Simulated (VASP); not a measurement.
# SnTe3 (Pm-3m) in VASP: notebook, part 2 of 2

VASP 6.6.1.

**3. Single point, PBEsol**

This run uses another cell than the first one, of 41.00 Å³/atom.

Contents of INCAR:

```
ALGO     = Normal         # electronic algorithm
EDIFF    = 1E-6           # SCF threshold, eV
ENCUT    = 500            # plane-wave cutoff, eV
GGA      = PS             # functional
GGA_COMPAT= F            
ISIF     = 2              # what is computed and relaxed
ISMEAR   = -1             # smearing method
LASPH    = T              # aspherical terms in the spheres
LCHARG   = F              # write CHGCAR
LREAL    = F              # projectors in reciprocal space
LWAVE    = F              # write WAVECAR
NBANDS   = 24             # bands
NELM     = 120            # most SCF steps
PREC     = Accurate       # precision mode
SIGMA    = 0.01           # smearing width, eV
```

Contents of KPOINTS:

```
k-points
0
Gamma
  4 4 4
```

Contents of POSCAR:

```
SnTe3
1.0
    5.4738547168      0.0000000000      0.0000000000
    0.0000000000      5.4738547168      0.0000000000
    0.0000000000      0.0000000000      5.4738547168
Sn Te
1 3
Direct
    0.0000000000      0.0000000000      0.0000000000
    0.5000000000      0.0000000000      0.0000000000
    0.0000000000      0.0000000000      0.5000000000
    0.0000000000      0.5000000000      0.0000000000
```

Potentials or basis: VASP PAW PBE potentials, release 64 (Sn_d, Te).

On the command line:

```console
$ cat potpaw_PBE.64/Sn_d/POTCAR potpaw_PBE.64/Te/POTCAR > POTCAR
$ mpirun -np 1 vasp_std > vasp.out
```

OUTCAR:

```text
EDIFF = 1E-6
   ENCUT = 500
   GGA = PS
   ISIF = 2
   ISMEAR = -1
   LASPH = T
   LREAL = F
   NELM = 120
   PREC = Accurate

 ion  position               nearest neighbor table
   1  0.000  0.000  0.000-   2 2.74   3 2.74   4 2.74   3 2.74   4 2.74   2 2.74
   2  0.500  0.000  0.000-   1 2.74   1 2.74
   3  0.000  0.000  0.500-   1 2.74   1 2.74
   4  0.000  0.500  0.000-   1 2.74   1 2.74

  LATTYP: Found a simple cubic cell.
 ALAT       =     5.4738547168

  Lattice vectors:

 A1 = (   5.4738547168,   0.0000000000,   0.0000000000)
 A2 = (   0.0000000000,   5.4738547168,   0.0000000000)
 A3 = (   0.0000000000,   0.0000000000,   5.4738547168)

Analysis of symmetry for initial positions (statically):
=====================================================================
 Subroutine PRICEL returns:
 Original cell was already a primitive cell.

 Routine SETGRP: Setting up the symmetry group for a
 simple cubic supercell.

 Subroutine GETGRP returns: Found 48 space group operations
 (whereof 48 operations were pure point group operations)
 out of a pool of 48 trial point group operations.

The static configuration has the point symmetry O_h .

Analysis of symmetry for dynamics (positions and initial velocities):
=====================================================================
 Subroutine PRICEL returns:
 Original cell was already a primitive cell.

 Routine SETGRP: Setting up the symmetry group for a
 simple cubic supercell.

 Subroutine GETGRP returns: Found 48 space group operations
 (whereof 48 operations were pure point group operations)
 out of a pool of 48 trial point group operations.

The dynamic configuration has the point symmetry O_h .

 Subroutine INISYM returns: Found 48 space group operations
 (whereof 48 operations are pure point group operations),
 and found     1 'primitive' translations

----------------------------------------------------------------------------------------

                                     Primitive cell

  volume of cell :     164.0136

  direct lattice vectors                    reciprocal lattice vectors
     5.473854717  0.000000000  0.000000000     0.182686617  0.000000000  0.000000000
     0.000000000  5.473854717  0.000000000     0.000000000  0.182686617  0.000000000
     0.000000000  0.000000000  5.473854717     0.000000000  0.000000000  0.182686617

  length of vectors
     5.473854717  5.473854717  5.473854717     0.182686617  0.182686617  0.182686617

  position of ions in fractional coordinates (direct lattice)
     0.000000000  0.000000000  0.000000000
     0.500000000  0.000000000  0.000000000
     0.000000000  0.000000000  0.500000000
     0.000000000  0.500000000  0.000000000

  ion indices of the primitive-cell ions
   primitive index   ion index
                 1           1
                 2           2
                 3           3
                 4           4

----------------------------------------------------------------------------------------

 KPOINTS: k-points

Automatic generation of k-mesh.
 Grid dimensions read from file:
 generate k-points for:    4    4    4

 Generating k-lattice:

  Cartesian coordinates                     Fractional coordinates (reciprocal lattice)
     0.045671654  0.000000000  0.000000000     0.250000000  0.000000000  0.000000000
     0.000000000  0.045671654  0.000000000     0.000000000  0.250000000  0.000000000
     0.000000000  0.000000000  0.045671654     0.000000000  0.000000000  0.250000000

  Length of vectors
     0.045671654  0.045671654  0.045671654

  Shift w.r.t. Gamma in fractional coordinates (k-lattice)
     0.000000000  0.000000000  0.000000000

 Subroutine IBZKPT returns following result:
 ===========================================

 Found     10 irreducible k-points:

 Following reciprocal coordinates:
            Coordinates               Weight
  0.000000  0.000000  0.000000      1.000000
  0.250000  0.000000  0.000000      6.000000
  0.500000  0.000000  0.000000      3.000000
  0.250000  0.250000  0.000000     12.000000
  0.500000  0.250000  0.000000     12.000000
  0.500000  0.500000  0.000000      3.000000
  0.250000  0.250000  0.250000      8.000000
  0.500000  0.250000  0.250000     12.000000
  0.500000  0.500000  0.250000      6.000000
  0.500000  0.500000  0.500000      1.000000
   k-points           NKPTS =     10   k-points in BZ     NKDIM =     10   number of bands    NBANDS=     24
   number of dos      NEDOS =    301   number of ions     NIONS =      4
   total plane-waves  NPLWV =  64000
   dimension x,y,z NGX =    40 NGY =   40 NGZ =   40
   dimension x,y,z NGXF=    80 NGYF=   80 NGZF=   80
   ions per type =               1   3
   NGX,Y,Z   is equivalent  to a cutoff of  12.15, 12.15, 12.15 a.u.
   NGXF,Y,Z  is equivalent  to a cutoff of  24.30, 24.30, 24.30 a.u.
 SYSTEM =  unknown system
   PREC   = accura    normal or accurate (medium, high low for compatibility)
   ISTART =      0    job   : 0-new  1-cont  2-samecut
   ICHARG =      2    charge: 1-file 2-atom 10-const
   ISPIN  =      1    spin polarized calculation?
   LNONCOLLINEAR =      F non collinear calculations
   LSORBIT =      F    spin-orbit coupling
   LASPH  =      T    aspherical Exc in radial PAW
   ENCUT  =  500.0 eV  36.75 Ry    6.06 a.u.   9.98  9.98  9.98*2*pi/ulx,y,z
   NELM   =    120;   NELMIN=  2; NELMDL= -5     # of ELM steps
   EDIFF  = 0.1E-05   stopping-criterion for ELM
   LREAL  =      F    real-space projection
   EDIFFG = 0.1E-04   stopping-criterion for IOM
   NSW    =      0    number of steps for IOM
   IBRION =     -1    ionic relax: 0-MD 1-quasi-New 2-CG
   NFREE  =      0    steps in history (QN), initial steepest desc. (CG)
   ISIF   =      2    stress and relaxation
   ISYM   =      2    0-nonsym 1-usesym 2-fastsym
   POTIM  = 0.5000    time-step for ionic-motion
   TEBEG  =    0.0;   TEEND  =   0.0 temperature during run
   PSTRESS=    0.0 pullay stress
   NELECT =      32.0000    total number of electrons
   NUPDOWN=      -1.0000    fix difference up-down
   EMIN   =  10.00;   EMAX   =-10.00  energy-range for DOS
   EFERMI =   0.00;   METHOD = LEGACY
   ISMEAR =    -1;   SIGMA  =   0.01  broadening in eV -4-tet -1-fermi 0-gaus
   EFERMI_NEDOS =   21; number of points for ismear=-14 and -15
   IALGO  =     38    algorithm
   IMIX   =      4    mixing-type and parameters
     AMIX     =   0.40;   BMIX     =  1.00
     AMIX_MAG =   1.60;   BMIX_MAG =  1.00
  volume/ion in A,a.u.               =      41.00       276.70
  Fermi-wavevector in a.u.,A,eV,Ry     =   0.949507  1.794308 12.266520  0.901564
  Thomas-Fermi vector in A             =   2.077796
   LORBIT       =      0    0 simple, 1 ext, 2 COOP (PROOUT), +10 PAW based schemes
   GGA     = PS    functional components
   LHFCALC =     F    Hartree Fock is set to
   AEXX    =    0.0000 exact exchange contribution
   IVDW    =     0    specifies the selected vdW correction
   LEPSILON=     F    determine dielectric tensor
   LRPA    =     F    only Hartree local field effects (RPA)
 non-spin polarized calculation
  energy-cutoff  :      500.00
  volume of cell :      164.01
 maximum number of plane-waves:      4224
 NGX is ok and might be reduce to    40

 number of electron      31.9999987 magnetization

 Free energy of the ion-electron system (eV)
  ---------------------------------------------------
  ext. energy  EPLUGINS =         0.00000000
  ---------------------------------------------------
  free energy    TOTEN  =       -12.05271867 eV

  energy without entropy =      -12.05015643  energy(sigma->0) =      -12.05143755

 E-fermi :   3.2018     XC(G=0):  -8.0234

 val. band max:        3.0025769889   @ k =   0.2500   0.2500   0.0000
 cond. band min:       3.2052153837   @ k =   0.5000   0.5000   0.2500
 fundamental gap:      0.2026383948
 Fermi energy:         3.2018309839

 k-point     1 :       0.0000    0.0000    0.0000
  band No.  band energies     occupation
      1     -18.3284      2.00000
      2     -18.3284      2.00000
      3     -18.2066      2.00000
      4     -18.2066      2.00000
      5     -18.2066      2.00000
      6      -9.5356      2.00000
[... 259 lines left out ...]
     23      10.8728      0.00000
     24      10.8729      0.00000

------------------------ aborting loop because EDIFF is reached ----------------------------------------

  FORCE on cell =-STRESS in cart. coord.  units (eV):
  Direction    XX          YY          ZZ          XY          YZ          ZX
  --------------------------------------------------------------------------------------
  -------------------------------------------------------------------------------------
  Total        5.1803414      5.1803414      5.1803414      0.0000000     -0.0000000      0.0000000
  in kB       50.6045034     50.6045034     50.6045034      0.0000000     -0.0000000      0.0000000
  external PRESSURE =      50.6045034 kB  Pullay stress =       0.0000000 kB

 VOLUME and BASIS-vectors are now :
 -----------------------------------------------------------------------------
  energy-cutoff  :      500.00
  volume of cell :      164.01
      direct lattice vectors                 reciprocal lattice vectors
     5.473854717  0.000000000  0.000000000     0.182686617  0.000000000  0.000000000
     0.000000000  5.473854717  0.000000000     0.000000000  0.182686617  0.000000000
     0.000000000  0.000000000  5.473854717     0.000000000  0.000000000  0.182686617

 POSITION                                       TOTAL-FORCE (eV/Angst)
 -----------------------------------------------------------------------------------
      0.00000      0.00000      0.00000         0.000000      0.000000      0.000000
      2.73693      0.00000      0.00000         0.000000      0.000000      0.000000
      0.00000      0.00000      2.73693         0.000000      0.000000      0.000000
      0.00000      2.73693      0.00000         0.000000      0.000000      0.000000
 -----------------------------------------------------------------------------------
    total drift:                               -0.000000     -0.000000     -0.000000

  FREE ENERGIE OF THE ION-ELECTRON SYSTEM (eV)
  ---------------------------------------------------
  free  energy   TOTEN  =       -12.0527186698 eV

  energy  without entropy=      -12.0501564262  energy(sigma->0) =      -12.05143755
```

It took 38 s on 1 thread of Intel Xeon 8481C, shared host; peak memory 0.25 GiB.

Results:

```
Free energy            : -12.0527 eV
Pressure               : 5.1 GPa
Band gap on the k mesh : zero (bands 16 and 17 overlap by 1.29 eV)
```

Levels at points of the mesh, in eV from the Fermi level:
```csv
k point,band 13,band 14,band 15,band 16,band 17,band 18,band 19,band 20
"(0.00, 0.00, 0.00)",-0.55,-0.55,-0.55,-0.28,-0.28,-0.28,4.18,4.75
"(0.50, 0.00, 0.00)",-1.33,-1.33,-0.96,-0.37,-0.37,1.28,2.63,5.03
"(0.50, 0.50, 0.00)",-1.44,-1.27,-1.27,-0.49,0.90,2.43,2.43,2.74
"(0.50, 0.50, 0.50)",-0.46,-0.46,0.92,0.92,0.92,1.93,1.93,1.93
```

Caveat: the cell stands under pressure; the PAW data sets were made with another functional, which shifts forces and pressure a little; spin-orbit coupling is left out, which moves the levels of the heavy elements.

**4. Single point, PBEsol**

This run uses another cell than the first one, of 24.11 Å³/atom.

Contents of INCAR:

```
PREC = Accurate
ENCUT = 500
EDIFF = 1E-6
ISMEAR = -1
SIGMA = 0.01
LREAL = False
LASPH = True
NELM = 120
ALGO = Normal
ISIF = 2
LWAVE = False
LCHARG = False
GGA = PS
NBANDS = 24
GGA_COMPAT = False
```

Contents of KPOINTS:

```
Automatic mesh
0
Gamma
  5 5 5
```

Contents of POSCAR:

```
SnTe3
1.0
    4.5857714778      0.0000000000      0.0000000000
    0.0000000000      4.5857714778      0.0000000000
    0.0000000000      0.0000000000      4.5857714778
Sn Te
1 3
Direct
    0.0000000000      0.0000000000      0.0000000000
    0.0000000000      0.5000000000      0.5000000000
    0.5000000000      0.0000000000      0.5000000000
    0.5000000000      0.5000000000      0.0000000000
```

On the command line:

```console
$ cat potpaw_PBE.64/Sn_d/POTCAR potpaw_PBE.64/Te/POTCAR > POTCAR
$ mpirun -np 1 vasp_std > vasp.out
```

Run time: 26 s. Hardware: 1 thread of Intel Xeon (Emerald Rapids), shared host; peak memory 0.21 GiB.

It converged, with:

```
Free energy            : -13.6229 eV
Pressure               : 10.1 GPa
Band gap on the k mesh : zero (bands 16 and 17 overlap by 2.28 eV)
```

Levels at points of the mesh, in eV from the Fermi level:
```tsv
k point	band 12	band 13	band 14	band 15	band 16	band 17	band 18	band 19	band 20	band 21
(0.00, 0.00, 0.00)	-6.05	-1.02	-1.02	-1.02	0.21	0.21	0.21	3.87	3.87	4.06
```

Caveat: the cell stands under pressure; the PAW data sets were made with another functional, which shifts forces and pressure a little; spin-orbit coupling is left out, which moves the levels of the heavy elements.

**5. The runs side by side**

```tsv
cell	k mesh	gap on the mesh (eV)	pressure (GPa)
a = 5.326 Å, 4 atoms, atomic positions A	4 × 4 × 4	none	10.0
a = 5.474 Å, 4 atoms, atomic positions A	4 × 4 × 4	none	5.1
a = 4.586 Å, 4 atoms, atomic positions B	5 × 5 × 5	none	10.1
```

Alike in all rows: task single point; level PBEsol; potentials or basis VASP PAW PBE potentials, release 64 (Sn_d, Te); no spin polarisation; cutoff (eV) 500; smearing fermi-dirac 0.01 eV.

Caveats: the cell stands under pressure; the PAW data sets were made with another functional, which shifts forces and pressure a little; spin-orbit coupling is left out, which moves the levels of the heavy elements.

Absolute energies hang on the potentials; compare differences alone.

The gap in the log of VASP goes by the Fermi energy; the results here count the filled bands.